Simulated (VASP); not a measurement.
## V: single point with PBE

Crystal: V.

```
V
1.0
    -1.50406    1.50406    1.50406
     1.50406   -1.50406    1.50406
     1.50406    1.50406   -1.50406
V
1
Cartesian
  0.0000 0.0000 0.0000
```

| Quantity | Value |
| --- | --- |
| Program | VASP 6.6.1 |
| Task | single point |
| Functional | PBE |
| Potentials or basis | VASP PAW PBE potentials, release 64 (V_sv) |
| Cutoff | 400 eV |
| k mesh | 16 × 16 × 16 |
| Occupations | fermi-dirac, width 0.1 eV |
| Spin | no spin polarisation |
| Dipole correction | no |
| k mesh for the DOS | 24 × 24 × 24 |
| Occupations for the DOS | tetrahedron |
| Further INCAR settings | ALGO = Normal; EDIFF = 1e-06; NBANDS = 12 |

| Property | Result |
| --- | --- |
| Valence electrons inside the program's atomic spheres | V 11.63 |

Levels at points of the mesh, in eV from the Fermi level:
| k point | band 4 | band 5 | band 6 | band 7 | band 8 | band 9 | band 10 | band 11 |
| --- | --- | --- | --- | --- | --- | --- | --- | --- |
| (0.00, 0.00, 0.00) | -37.04 | -6.56 | 0.42 | 0.42 | 0.42 | 2.40 | 2.40 | 20.41 |
| (0.50, 0.00, 0.00) | -37.05 | -3.13 | -1.10 | 1.61 | 2.40 | 2.75 | 4.07 | 10.05 |
| (0.50, 0.50, 0.50) | -37.64 | -2.94 | -2.94 | 3.68 | 3.68 | 3.68 | 10.11 | 10.11 |

It took 45 s on 1 thread of Intel Xeon 8481C, on a shared host, peak memory 0.18 GiB.
